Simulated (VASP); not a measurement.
# Al3N in VASP: relaxation of the atoms with PBEsol

Aim: the relaxation of the atoms of Al3N with PBEsol.

Program: VASP 6.6.1. These are calculated values, not measurements. Logs are shortened: lines on timing, memory, paths and dates and some standing lists are left out, and cuts for length are marked.

**1. The cell of the first run**

The cell holds a slab with vacuum, 4 atoms: a = 2.839 Å, b = 2.839 Å, c = 19.641 Å, α = 90.00°, β = 90.00°, γ = 90.00°.

**2. Relaxation of the atoms, PBEsol**

Contents of INCAR:

```
  PREC = Accurate
  ENCUT = 520
  EDIFF = 1E-6
  ISMEAR = 0
  SIGMA = 0.1
  LREAL = F
  LASPH = T
  NELM = 100
  ALGO = Normal
  ISIF = 2
  LWAVE = F
  LCHARG = F
  LDIPOL = T
  IDIPOL = 3
  DIPOL = 0.5 0.5 0.349
  GGA = PS
  IBRION = 2
  NSW = 36
  EDIFFG = -0.025
```

Contents of KPOINTS:

```
Automatic mesh
0
Gamma
  9 9 1
```

Contents of POSCAR:

```
Al3N
1.0
    2.8394270062      0.0000000000      0.0000000000
    0.0000000000      2.8394270062      0.0000000000
    0.0000000000      0.0000000000     19.6413451746
Al N
3 1
Selective dynamics
Direct
    0.5000000000      0.5000000000      0.2036520393  F F F
    0.0000000000      0.0000000000      0.3090064780  F F F
    0.5000000000      0.5000000000      0.4145003869  F F F
    0.5000000000      1.0000000000      0.4699759217  F F T
```

Potentials or basis: VASP PAW PBE potentials, release 64 (Al, N).

Launch:

```
$ cat potpaw_PBE.64/Al/POTCAR potpaw_PBE.64/N/POTCAR > POTCAR
$ mpirun -np 1 vasp_std > vasp.out
```

OUTCAR:

```text
PREC = Accurate
   ENCUT = 520
   EDIFF = 1E-6
   ISMEAR = 0
   LREAL = F
   LASPH = T
   NELM = 100
   ISIF = 2
   GGA = PS
   IBRION = 2
   NSW = 36
   EDIFFG = -0.025

 ion  position               nearest neighbor table
   1  0.500  0.500  0.204-   2 2.88   2 2.88   2 2.88   2 2.88
   2  0.000  0.000  0.309-   1 2.88   1 2.88   1 2.88   1 2.88   3 2.89   3 2.89   3 2.89   3 2.89

   3  0.500  0.500  0.415-   4 1.79   4 1.79   2 2.89   2 2.89   2 2.89   2 2.89
   4  0.500  0.000  0.470-   3 1.79   3 1.79

  LATTYP: Found a simple tetragonal cell.
 ALAT       =     2.8394270062
 C/A-ratio  =     6.9173622466

  Lattice vectors:

 A1 = (   2.8394270062,   0.0000000000,   0.0000000000)
 A2 = (   0.0000000000,   2.8394270062,   0.0000000000)
 A3 = (   0.0000000000,   0.0000000000,  19.6413451746)

Analysis of symmetry for initial positions (statically):
=====================================================================
 Subroutine PRICEL returns:
 Original cell was already a primitive cell.

 Routine SETGRP: Setting up the symmetry group for a
 simple tetragonal supercell.

 Subroutine GETGRP returns: Found  4 space group operations
 (whereof  4 operations were pure point group operations)
 out of a pool of 16 trial point group operations.

The static configuration has the point symmetry C_2v.

Analysis of symmetry for dynamics (positions and initial velocities):
=====================================================================
 Subroutine PRICEL returns:
 Original cell was already a primitive cell.

 Routine SETGRP: Setting up the symmetry group for a
 simple tetragonal supercell.

 Subroutine GETGRP returns: Found  4 space group operations
 (whereof  4 operations were pure point group operations)
 out of a pool of 16 trial point group operations.

The dynamic configuration has the point symmetry C_2v.

Analysis of constrained symmetry for selective dynamics:
=====================================================================
 Subroutine PRICEL returns:
 Original cell was already a primitive cell.

 Routine SETGRP: Setting up the symmetry group for a
 simple tetragonal supercell.

 Subroutine GETGRP returns: Found  4 space group operations
 (whereof  4 operations were pure point group operations)
 out of a pool of 16 trial point group operations.

The constrained configuration has the point symmetry C_2v.

 Subroutine INISYM returns: Found  4 space group operations
 (whereof  4 operations are pure point group operations),
 and found     1 'primitive' translations

----------------------------------------------------------------------------------------

                                     Primitive cell

  volume of cell :     158.3553

  direct lattice vectors                    reciprocal lattice vectors
     2.839427006  0.000000000  0.000000000     0.352183732  0.000000000  0.000000000
     0.000000000  2.839427006  0.000000000     0.000000000  0.352183732  0.000000000
     0.000000000  0.000000000 19.641345175     0.000000000  0.000000000  0.050913010

  length of vectors
     2.839427006  2.839427006 19.641345175     0.352183732  0.352183732  0.050913010

  position of ions in fractional coordinates (direct lattice)
     0.500000000  0.500000000  0.203652039
     0.000000000  0.000000000  0.309006478
     0.500000000  0.500000000  0.414500387
     0.500000000  0.000000000  0.469975922

  ion indices of the primitive-cell ions
   primitive index   ion index
                 1           1
                 2           2
                 3           3
                 4           4

----------------------------------------------------------------------------------------

 KPOINTS: Automatic mesh

Automatic generation of k-mesh.
 Grid dimensions read from file:
 generate k-points for:    9    9    1

 Generating k-lattice:

  Cartesian coordinates                     Fractional coordinates (reciprocal lattice)
     0.039131526  0.000000000  0.000000000     0.111111111  0.000000000  0.000000000
     0.000000000  0.039131526  0.000000000     0.000000000  0.111111111  0.000000000
     0.000000000  0.000000000  0.050913010     0.000000000  0.000000000  1.000000000

  Length of vectors
     0.039131526  0.039131526  0.050913010

  Shift w.r.t. Gamma in fractional coordinates (k-lattice)
     0.000000000  0.000000000  0.000000000

 Subroutine IBZKPT returns following result:
 ===========================================

 Found     25 irreducible k-points:

 Following reciprocal coordinates:
            Coordinates               Weight
  0.000000  0.000000  0.000000      1.000000
  0.111111  0.000000  0.000000      2.000000
  0.000000  0.111111  0.000000      2.000000
  0.222222  0.000000  0.000000      2.000000
  0.000000  0.222222  0.000000      2.000000
  0.333333  0.000000  0.000000      2.000000
[... 16 lines left out ...]
  0.444444  0.333333  0.000000      4.000000
 -0.333333  0.444444  0.000000      4.000000
   k-points           NKPTS =     25   k-points in BZ     NKDIM =     25   number of bands    NBANDS=     11
   number of dos      NEDOS =    301   number of ions     NIONS =      4
   total plane-waves  NPLWV =  86400
   dimension x,y,z NGX =    24 NGY =   24 NGZ =  150
   dimension x,y,z NGXF=    48 NGYF=   48 NGZF=  300
   ions per type =               3   1
   NGX,Y,Z   is equivalent  to a cutoff of  14.05, 14.05, 12.70 a.u.
   NGXF,Y,Z  is equivalent  to a cutoff of  28.10, 28.10, 25.39 a.u.
 SYSTEM =  unknown system
   PREC   = accura    normal or accurate (medium, high low for compatibility)
   ISTART =      0    job   : 0-new  1-cont  2-samecut
   ICHARG =      2    charge: 1-file 2-atom 10-const
   ISPIN  =      1    spin polarized calculation?
   LNONCOLLINEAR =      F non collinear calculations
   LSORBIT =      F    spin-orbit coupling
   LASPH  =      T    aspherical Exc in radial PAW
   ENCUT  =  520.0 eV  38.22 Ry    6.18 a.u.   5.28  5.28 36.52*2*pi/ulx,y,z
   NELM   =    100;   NELMIN=  2; NELMDL= -5     # of ELM steps
   EDIFF  = 0.1E-05   stopping-criterion for ELM
   LREAL  =      F    real-space projection
   EDIFFG = -.3E-01   stopping-criterion for IOM
   NSW    =     36    number of steps for IOM
   IBRION =      2    ionic relax: 0-MD 1-quasi-New 2-CG
   NFREE  =      1    steps in history (QN), initial steepest desc. (CG)
   ISIF   =      2    stress and relaxation
   ISYM   =      2    0-nonsym 1-usesym 2-fastsym
   POTIM  = 0.5000    time-step for ionic-motion
   TEBEG  =    0.0;   TEEND  =   0.0 temperature during run
   PSTRESS=    0.0 pullay stress
   NELECT =      14.0000    total number of electrons
   NUPDOWN=      -1.0000    fix difference up-down
   EMIN   =  10.00;   EMAX   =-10.00  energy-range for DOS
   EFERMI =   0.00;   METHOD = LEGACY
   ISMEAR =     0;   SIGMA  =   0.10  broadening in eV -4-tet -1-fermi 0-gaus
   EFERMI_NEDOS =   21; number of points for ismear=-14 and -15
   IALGO  =     38    algorithm
   IMIX   =      4    mixing-type and parameters
     AMIX     =   0.40;   BMIX     =  1.00
     AMIX_MAG =   1.60;   BMIX_MAG =  1.00
  volume/ion in A,a.u.               =      39.59       267.16
  Fermi-wavevector in a.u.,A,eV,Ry     =   0.729301  1.378178  7.236660  0.531880
  Thomas-Fermi vector in A             =   1.820989
   LORBIT       =      0    0 simple, 1 ext, 2 COOP (PROOUT), +10 PAW based schemes
   GGA     = PS    functional components
   LHFCALC =     F    Hartree Fock is set to
   AEXX    =    0.0000 exact exchange contribution
   IVDW    =     0    specifies the selected vdW correction
   LEPSILON=     F    determine dielectric tensor
   LRPA    =     F    only Hartree local field effects (RPA)
 conjugate gradient relaxation of ions
 non-spin polarized calculation
 Gauss-broadening in eV      SIGMA  =   0.10
  energy-cutoff  :      520.00
  volume of cell :      158.36
 maximum number of plane-waves:      4292
 NGX is ok and might be reduce to    24

--------------------------------------- Ionic step        1  -------------------------------------------

 number of electron      14.0000000 magnetization

 Free energy of the ion-electron system (eV)
  ---------------------------------------------------
  ext. energy  EPLUGINS =         0.00000000
  ---------------------------------------------------
  free energy    TOTEN  =       -18.44420760 eV

  energy without entropy =      -18.42627166  energy(sigma->0) =      -18.43523963

------------------------ aborting loop because EDIFF is reached ----------------------------------------

  FORCE on cell =-STRESS in cart. coord.  units (eV):
  Direction    XX          YY          ZZ          XY          YZ          ZX
  --------------------------------------------------------------------------------------
  -------------------------------------------------------------------------------------
  Total       -1.6750400      3.6499376     -0.4028918      0.0000000      0.0000000      0.0000000
  in kB      -16.9474015     36.9286452     -4.0763017      0.0000000      0.0000000      0.0000000
  external PRESSURE =       5.3016473 kB  Pullay stress =       0.0000000 kB
[... 61 lines left out ...]
  energy  without entropy=      -18.4607628797  energy(sigma->0) =      -18.46927530

--------------------------------------- Ionic step        3  -------------------------------------------

 number of electron      14.0000000 magnetization

 dipolmoment           0.000000      0.000000      0.161317 electrons x Angstroem

 Free energy of the ion-electron system (eV)
  ---------------------------------------------------
  ext. energy  EPLUGINS =         0.00000000
  ---------------------------------------------------
  free energy    TOTEN  =       -18.48520714 eV

  energy without entropy =      -18.46981222  energy(sigma->0) =      -18.47750968

 E-fermi :  -1.5495     XC(G=0):  -4.5626

 val. band max:       -1.5782986483   @ k =   0.0000   0.3333   0.0000
 cond. band min:      -1.5455987975   @ k =   0.4444   0.4444   0.0000
 fundamental gap:      0.0326998508
 Fermi energy:        -1.5494796492

 k-point     1 :       0.0000    0.0000    0.0000
  band No.  band energies     occupation
      1     -15.8347      2.00000
      2     -11.5164      2.00000
      3      -8.7259      2.00000
      4      -5.1815      2.00000
      5      -2.5937      2.00000
      6      -2.4076      2.00000
      7      -1.0029      0.00000
      8       0.5082      0.00000
      9       2.5987      0.00000
     10       3.8988      0.00000
     11       5.0127      0.00000
[... 309 lines left out ...]
 k-point    24 :      -0.3333    0.4444    0.0000
  band No.  band energies     occupation
      1     -14.0273      2.00000
      2      -6.3460      2.00000
      3      -5.5964      2.00000
      4      -4.2521      2.00000
      5      -3.7363      2.00000
      6      -2.9812      2.00000
      7      -2.2349      2.00000
      8      -0.8888      0.00000
      9      -0.0756      0.00000
     10       0.5660      0.00000
     11       1.7048      0.00000

 [... further k-points ...]

------------------------ aborting loop because EDIFF is reached ----------------------------------------

 vacuum level on the upper side and lower side of the slab       (xc-potential included)         1.593        -1.915

  FORCE on cell =-STRESS in cart. coord.  units (eV):
  Direction    XX          YY          ZZ          XY          YZ          ZX
  --------------------------------------------------------------------------------------
  -------------------------------------------------------------------------------------
  Total       -1.0526322      5.5441921      0.6137588      0.0000000      0.0000000      0.0000000
  in kB      -10.6501220     56.0939734      6.2097721      0.0000000      0.0000000      0.0000000
  external PRESSURE =      17.2178745 kB  Pullay stress =       0.0000000 kB

 VOLUME and BASIS-vectors are now :
 -----------------------------------------------------------------------------
  energy-cutoff  :      520.00
  volume of cell :      158.36
      direct lattice vectors                 reciprocal lattice vectors
     2.839427006  0.000000000  0.000000000     0.352183732  0.000000000  0.000000000
     0.000000000  2.839427006  0.000000000     0.000000000  0.352183732  0.000000000
     0.000000000  0.000000000 19.641345175     0.000000000  0.000000000  0.050913010
[... 10 lines left out ...]
  FREE ENERGIE OF THE ION-ELECTRON SYSTEM (eV)
  ---------------------------------------------------
  free  energy   TOTEN  =       -18.4852071444 eV

  energy  without entropy=      -18.4698122236  energy(sigma->0) =      -18.47750968

 reached required accuracy - stopping structural energy minimisation

 vacuum level on the upper side and lower side of the slab         6.338         2.704
```

Wall time 3.3 min (1 thread of Intel Xeon (Emerald Rapids), shared host); peak memory 0.3 GiB.

Results:

```yaml
Free_energy: -18.4852 eV
Energy_gained_by_relaxing: 10.2 meV/atom
Ionic_steps: 3
Band_gap_on_the_k_mesh: zero (bands 7 and 8 overlap by 1.35 eV)
```

The path:
| step | energy change (eV) | largest force on free atoms (eV/Å) | pressure (GPa) |
| --- | --- | --- | --- |
| 1 | 0.0000 | 0.9739 | 0.53 |
| 2 | -0.0336 | 0.4363 | 1.22 |
| 3 | -0.0410 | 0.0152 | 1.72 |

Final structure:
```
Al N
1.0
     2.83943    0.00000    0.00000
     0.00000    2.83943    0.00000
     0.00000    0.00000   19.64135
Al N
3 1
Direct
  0.50000 0.50000 0.20365
  0.00000 0.00000 0.30901
  0.50000 0.50000 0.41450
  0.50000 0.00000 0.46594
```

Levels at points of the mesh, in eV from the Fermi level:
```tsv
k point	band 4	band 5	band 6	band 7	band 8	band 9	band 10	band 11
(0.00, 0.00, 0.00)	-3.63	-1.04	-0.86	0.55	2.06	4.15	5.45	6.56
```

Caveat: the PAW data sets were made with another functional, which shifts forces and pressure a little.

The gap in the log of VASP goes by the Fermi energy; the results here count the filled bands.